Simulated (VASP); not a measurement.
# InP (gw) (Imm2) in VASP: a series of runs

Runs on InP (gw). Level: PBEsol. Tasks: single point.

Program: VASP 6.6.1. These are calculated values, not measurements. Logs are shortened: lines on timing, memory, paths and dates and some standing lists are left out, and cuts for length are marked.

**1. The cell of the first run**

The structure is orthorhombic, space group Imm2 (No. 44). The conventional cell has a = 4.115 Å, b = 4.187 Å, c = 5.820 Å, α = 90.00°, β = 90.00°, γ = 90.00°. Within 3.3 Å of In (site symmetry mm2) lie 4 P at 2.53 to 2.54 Å. Within 3.3 Å of P (site symmetry mm2) lie 4 In at 2.53 to 2.54 Å.

**2. Single point, PBEsol**

INCAR reads:

```
ALGO = Normal
EDIFF = 1E-6
ENCUT = 500
GGA = PS
GGA_COMPAT = F
ISIF = 2
ISMEAR = 0
LASPH = T
LCHARG = F
LREAL = F
LWAVE = F
NBANDS = 16
NELM = 120
PREC = Accurate
SIGMA = 0.01
```

KPOINTS reads:

```
k-points
0
Gamma
  4 4 4
```

POSCAR reads:

```
InP
1.0
    0.0255965325      2.9353927717      2.9097962392
    2.9353927717      0.0255965325      2.9097962392
    2.9609893042      2.9609893042      0.0000000000
In P
1 1
Direct
    0.0015400230      0.0015400230     -0.0015400230
    0.2484599770      0.2484599770      0.2515400230
```

Potentials or basis: VASP PAW PBE potentials, release 64 (In_d, P).

The run is started by

```
cat potpaw_PBE.64/In_d/POTCAR potpaw_PBE.64/P/POTCAR > POTCAR
mpirun -np 1 vasp_std > vasp.out
```

OUTCAR:

```text
EDIFF = 1E-6
   ENCUT = 500
   GGA = PS
   ISIF = 2
   ISMEAR = 0
   LASPH = T
   LREAL = F
   NELM = 120
   PREC = Accurate

 ion  position               nearest neighbor table
   1  0.002  0.002  0.998-   2 2.53   2 2.53   2 2.54   2 2.54
   2  0.248  0.248  0.252-   1 2.53   1 2.53   1 2.54   1 2.54

  LATTYP: Found a body centered orthorhombic cell.
 ALAT       =     4.1150733052
 B/A-ratio  =     1.0175933505
 C/A-ratio  =     1.4142135624

  Lattice vectors:

 A1 = (   2.9353927717,   0.0255965325,  -2.9097962392)
 A2 = (  -2.9353927717,  -0.0255965325,  -2.9097962392)
 A3 = (   0.0255965325,   2.9353927717,   2.9097962392)

Analysis of symmetry for initial positions (statically):
=====================================================================
 Subroutine PRICEL returns:
 Original cell was already a primitive cell.

 Routine SETGRP: Setting up the symmetry group for a
 body centered orthorhombic supercell.

 Subroutine GETGRP returns: Found  4 space group operations
 (whereof  4 operations were pure point group operations)
 out of a pool of  8 trial point group operations.

The static configuration has the point symmetry C_2v.

Analysis of symmetry for dynamics (positions and initial velocities):
=====================================================================
 Subroutine PRICEL returns:
 Original cell was already a primitive cell.

 Routine SETGRP: Setting up the symmetry group for a
 body centered orthorhombic supercell.

 Subroutine GETGRP returns: Found  4 space group operations
 (whereof  4 operations were pure point group operations)
 out of a pool of  8 trial point group operations.

The dynamic configuration has the point symmetry C_2v.

 Subroutine INISYM returns: Found  4 space group operations
 (whereof  4 operations are pure point group operations),
 and found     1 'primitive' translations

----------------------------------------------------------------------------------------

                                     Primitive cell

  volume of cell :      50.1409

  direct lattice vectors                    reciprocal lattice vectors
     0.025596533  2.935392772  2.909796239    -0.171833338  0.171833338  0.171833338
     2.935392772  0.025596533  2.909796239     0.171833338 -0.171833338  0.171833338
     2.960989304  2.960989304  0.000000000     0.168862481  0.168862481 -0.171833338

  length of vectors
     4.133291674  4.133291674  4.187471232     0.297624071  0.297624071  0.294203622

  position of ions in fractional coordinates (direct lattice)
     0.001540023  0.001540023  0.998459977
     0.248459977  0.248459977  0.251540023

  ion indices of the primitive-cell ions
   primitive index   ion index
                 1           1
                 2           2

----------------------------------------------------------------------------------------

 KPOINTS: k-points

Automatic generation of k-mesh.
 Grid dimensions read from file:
 generate k-points for:    4    4    4

 Generating k-lattice:

  Cartesian coordinates                     Fractional coordinates (reciprocal lattice)
    -0.042958334  0.042958334  0.042958334     0.250000000 -0.000000000  0.000000000
     0.042958334 -0.042958334  0.042958334    -0.000000000  0.250000000  0.000000000
     0.042215620  0.042215620 -0.042958334     0.000000000  0.000000000  0.250000000

  Length of vectors
     0.074406018  0.074406018  0.073550905

  Shift w.r.t. Gamma in fractional coordinates (k-lattice)
     0.000000000  0.000000000  0.000000000

 Subroutine IBZKPT returns following result:
 ===========================================

 Found     18 irreducible k-points:

 Following reciprocal coordinates:
            Coordinates               Weight
  0.000000  0.000000  0.000000      1.000000
  0.250000  0.000000  0.000000      4.000000
  0.500000  0.000000  0.000000      2.000000
  0.250000  0.250000  0.000000      2.000000
  0.500000  0.250000  0.000000      4.000000
 -0.250000  0.250000  0.000000      2.000000
[... 10 lines left out ...]
  0.250000  0.250000  0.500000      2.000000
 -0.250000  0.250000  0.500000      2.000000
   k-points           NKPTS =     18   k-points in BZ     NKDIM =     18   number of bands    NBANDS=     16
   number of dos      NEDOS =    301   number of ions     NIONS =      2
   total plane-waves  NPLWV =  28800
   dimension x,y,z NGX =    30 NGY =   30 NGZ =   32
   dimension x,y,z NGXF=    60 NGYF=   60 NGZF=   64
   ions per type =               1   1
   NGX,Y,Z   is equivalent  to a cutoff of  12.07, 12.07, 12.70 a.u.
   NGXF,Y,Z  is equivalent  to a cutoff of  24.13, 24.13, 25.41 a.u.
 SYSTEM =  unknown system
   PREC   = accura    normal or accurate (medium, high low for compatibility)
   ISTART =      0    job   : 0-new  1-cont  2-samecut
   ICHARG =      2    charge: 1-file 2-atom 10-const
   ISPIN  =      1    spin polarized calculation?
   LNONCOLLINEAR =      F non collinear calculations
   LSORBIT =      F    spin-orbit coupling
   LASPH  =      T    aspherical Exc in radial PAW
   ENCUT  =  500.0 eV  36.75 Ry    6.06 a.u.   7.54  7.54  7.63*2*pi/ulx,y,z
   NELM   =    120;   NELMIN=  2; NELMDL= -5     # of ELM steps
   EDIFF  = 0.1E-05   stopping-criterion for ELM
   LREAL  =      F    real-space projection
   EDIFFG = 0.1E-04   stopping-criterion for IOM
   NSW    =      0    number of steps for IOM
   IBRION =     -1    ionic relax: 0-MD 1-quasi-New 2-CG
   NFREE  =      0    steps in history (QN), initial steepest desc. (CG)
   ISIF   =      2    stress and relaxation
   ISYM   =      2    0-nonsym 1-usesym 2-fastsym
   POTIM  = 0.5000    time-step for ionic-motion
   TEBEG  =    0.0;   TEEND  =   0.0 temperature during run
   PSTRESS=    0.0 pullay stress
   NELECT =      18.0000    total number of electrons
   NUPDOWN=      -1.0000    fix difference up-down
   EMIN   =  10.00;   EMAX   =-10.00  energy-range for DOS
   EFERMI =   0.00;   METHOD = LEGACY
   ISMEAR =     0;   SIGMA  =   0.01  broadening in eV -4-tet -1-fermi 0-gaus
   EFERMI_NEDOS =   21; number of points for ismear=-14 and -15
   IALGO  =     38    algorithm
   IMIX   =      4    mixing-type and parameters
     AMIX     =   0.40;   BMIX     =  1.00
     AMIX_MAG =   1.60;   BMIX_MAG =  1.00
  volume/ion in A,a.u.               =      25.07       169.18
  Fermi-wavevector in a.u.,A,eV,Ry     =   1.163505  2.198706 18.418811  1.353744
  Thomas-Fermi vector in A             =   2.300054
   LORBIT       =      0    0 simple, 1 ext, 2 COOP (PROOUT), +10 PAW based schemes
   GGA     = PS    functional components
   LHFCALC =     F    Hartree Fock is set to
   AEXX    =    0.0000 exact exchange contribution
   IVDW    =     0    specifies the selected vdW correction
   LEPSILON=     F    determine dielectric tensor
   LRPA    =     F    only Hartree local field effects (RPA)
 non-spin polarized calculation
 Gauss-broadening in eV      SIGMA  =   0.01
  energy-cutoff  :      500.00
  volume of cell :       50.14
 maximum number of plane-waves:      1292
   NGX = 15   NGY = 15   NGZ = 15

 number of electron      18.0000004 magnetization

 Free energy of the ion-electron system (eV)
  ---------------------------------------------------
  ext. energy  EPLUGINS =         0.00000000
  ---------------------------------------------------
  free energy    TOTEN  =        -9.03402730 eV

  energy without entropy =       -9.03402730  energy(sigma->0) =       -9.03402730

 E-fermi :   5.3506     XC(G=0):  -9.4785

 val. band max:        5.2265778050   @ k =   0.0000   0.0000   0.0000
 cond. band min:       5.7945569965   @ k =   0.0000   0.0000   0.0000
 fundamental gap:      0.5679791915
 Fermi energy:         5.3505931235

 k-point     1 :       0.0000    0.0000    0.0000
  band No.  band energies     occupation
      1      -9.0283      2.00000
      2      -9.0275      2.00000
      3      -9.0243      2.00000
      4      -8.8732      2.00000
      5      -8.8722      2.00000
      6      -6.3995      2.00000
[... 8 lines left out ...]
     15      14.5266      0.00000
     16      14.6576      0.00000

 k-point     2 :       0.2500    0.0000    0.0000
  band No.  band energies     occupation
      1      -9.0926      2.00000
      2      -9.0030      2.00000
      3      -9.0009      2.00000
      4      -8.8704      2.00000
      5      -8.8696      2.00000
      6      -5.7002      2.00000
[... 8 lines left out ...]
     15      13.7367      0.00000
     16      14.0688      0.00000

 k-point     3 :       0.5000    0.0000    0.0000
  band No.  band energies     occupation
      1      -9.1521      2.00000
      2      -8.9872      2.00000
      3      -8.9852      2.00000
      4      -8.8581      2.00000
      5      -8.8576      2.00000
      6      -4.6006      2.00000
[... 8 lines left out ...]
     15      15.7197      0.00000
     16      15.8695      0.00000

 k-point     4 :       0.2500    0.2500    0.0000
  band No.  band energies     occupation
      1      -9.1294      2.00000
      2      -8.9769      2.00000
      3      -8.9735      2.00000
      4      -8.8985      2.00000
      5      -8.8536      2.00000
      6      -5.4760      2.00000
[... 8 lines left out ...]
     15      15.0825      0.00000
     16      17.1427      0.00000
[... 210 lines left out ...]
 k-point    16 :       0.5000   -0.0000    0.5000
  band No.  band energies     occupation
      1      -9.2141      2.00000
      2      -8.9256      2.00000
      3      -8.9199      2.00000
      4      -8.9184      2.00000
      5      -8.8372      2.00000
      6      -3.9678      2.00000
[... 8 lines left out ...]
     15      15.9451      0.00000
     16      16.9495      0.00000

 k-point    17 :       0.2500    0.2500    0.5000
  band No.  band energies     occupation
      1      -9.1373      2.00000
      2      -8.9792      2.00000
      3      -8.9746      2.00000
      4      -8.8713      2.00000
      5      -8.8711      2.00000
      6      -4.8052      2.00000
[... 8 lines left out ...]
     15      15.1848      0.00000
     16      16.8029      0.00000

 k-point    18 :      -0.2500    0.2500    0.5000
  band No.  band energies     occupation
      1      -9.1794      2.00000
      2      -8.9651      2.00000
      3      -8.9292      2.00000
      4      -8.8924      2.00000
      5      -8.8587      2.00000
      6      -3.8806      2.00000
[... 8 lines left out ...]
     15      16.3318      0.00000
     16      17.0897      0.00000

------------------------ aborting loop because EDIFF is reached ----------------------------------------

  FORCE on cell =-STRESS in cart. coord.  units (eV):
  Direction    XX          YY          ZZ          XY          YZ          ZX
  --------------------------------------------------------------------------------------
  -------------------------------------------------------------------------------------
  Total        0.2930483      0.2930483      0.4033307     -0.2328271      0.0000000      0.0000000
  in kB        9.3639237      9.3639237     12.8878312     -7.4396448      0.0000000      0.0000000
  external PRESSURE =      10.5385595 kB  Pullay stress =       0.0000000 kB

 VOLUME and BASIS-vectors are now :
 -----------------------------------------------------------------------------
  energy-cutoff  :      500.00
  volume of cell :       50.14
      direct lattice vectors                 reciprocal lattice vectors
     0.025596533  2.935392772  2.909796239    -0.171833338  0.171833338  0.171833338
     2.935392772  0.025596533  2.909796239     0.171833338 -0.171833338  0.171833338
     2.960989304  2.960989304  0.000000000     0.168862481  0.168862481 -0.171833338

 POSITION                                       TOTAL-FORCE (eV/Angst)
 -----------------------------------------------------------------------------------
      2.96099      2.96099      0.00896        -0.000000     -0.000000     -0.003957
      1.48049      1.48049      1.44594         0.000000      0.000000      0.003957
 -----------------------------------------------------------------------------------
    total drift:                               -0.000007     -0.000007     -0.000528

  FREE ENERGIE OF THE ION-ELECTRON SYSTEM (eV)
  ---------------------------------------------------
  free  energy   TOTEN  =        -9.0340272975 eV

  energy  without entropy=       -9.0340272975  energy(sigma->0) =       -9.03402730
```

Run time: 16 s. Hardware: 1 thread of AMD EPYC 9R45 (Zen 5), shared host; peak memory 0.14 GiB.

Results:

- Free energy: -9.0340 eV
- Pressure: 1.1 GPa
- Largest force: 0.004 eV/Å
- Band gap on the k mesh: 0.57 eV, direct

Forces on the atoms (eV/Å):
```
In   0.000  0.000 -0.004
P    0.000  0.000  0.004
```

Stress tensor (GPa, compression positive):
```
 0.94 -0.74  0.00
-0.74  0.94  0.00
 0.00  0.00  1.29
```

Caveat: the k points lie up to 0.47 Å⁻¹ apart; the PAW data sets were made with another functional, which shifts forces and pressure a little; spin-orbit coupling is left out, which moves the levels of the heavy elements.

**3. Single point, PBEsol**

INCAR reads:

```
SYSTEM = InP
PREC = Accurate ; ENCUT = 500
EDIFF = 1E-6 ; ISMEAR = 0
SIGMA = 0.01 ; LREAL = .FALSE.
LASPH = .TRUE. ; NELM = 120
ALGO = Normal ; ISIF = 2
LWAVE = .FALSE. ; LCHARG = .TRUE.
GGA = PS ; LELF = .TRUE.
LVHAR = .TRUE. ; NBANDS = 16
GGA_COMPAT = .FALSE.
```

KPOINTS reads:

```
Automatic mesh
0
G
  4 4 4
  0 0 0
```

POSCAR is that of step 2.

Potentials or basis: VASP PAW PBE potentials, release 64 (In_d, P).

The run is started by

```
cat potpaw_PBE.64/In_d/POTCAR potpaw_PBE.64/P/POTCAR > POTCAR
mpirun -np 1 vasp_std > vasp.out
```

Run time: 16 s. Hardware: 1 thread of AMD EPYC 9R45 (Zen 5), shared host; peak memory 0.14 GiB.

Results (log left out):

- Free energy: -9.0340 eV
- Pressure: 1.1 GPa
- Largest force: 0.004 eV/Å
- Band gap on the k mesh: 0.57 eV, direct

Forces on the atoms (eV/Å):
```
In   0.000  0.000 -0.004
P    0.000  0.000  0.004
```

Stress tensor (GPa, compression positive):
```
 0.94 -0.74  0.00
-0.74  0.94  0.00
 0.00  0.00  1.29
```

Levels at points of the mesh, in eV from the valence-band top:
| k point | band 6 | band 7 | band 8 | band 9 | band 10 | band 11 | band 12 | band 13 |
| --- | --- | --- | --- | --- | --- | --- | --- | --- |
| (0.00, 0.00, 0.00) | -11.63 | -0.12 | -0.02 | 0.00 | 0.57 | 3.85 | 3.93 | 4.04 |
| (0.50, 0.00, 0.00) | -9.83 | -5.87 | -1.14 | -1.02 | 1.26 | 4.57 | 4.66 | 6.87 |
| (0.50, 0.50, 0.00) | -9.16 | -5.87 | -2.55 | -2.36 | 1.48 | 2.08 | 9.13 | 9.46 |
| (0.00, 0.00, 0.50) | -9.89 | -5.91 | -1.01 | -1.00 | 1.42 | 4.69 | 4.72 | 6.90 |
| (0.50, 0.00, 0.50) | -9.19 | -5.92 | -2.41 | -2.40 | 1.56 | 2.12 | 8.99 | 9.50 |

Caveat: the k points lie up to 0.47 Å⁻¹ apart; the PAW data sets were made with another functional, which shifts forces and pressure a little; spin-orbit coupling is left out, which moves the levels of the heavy elements.
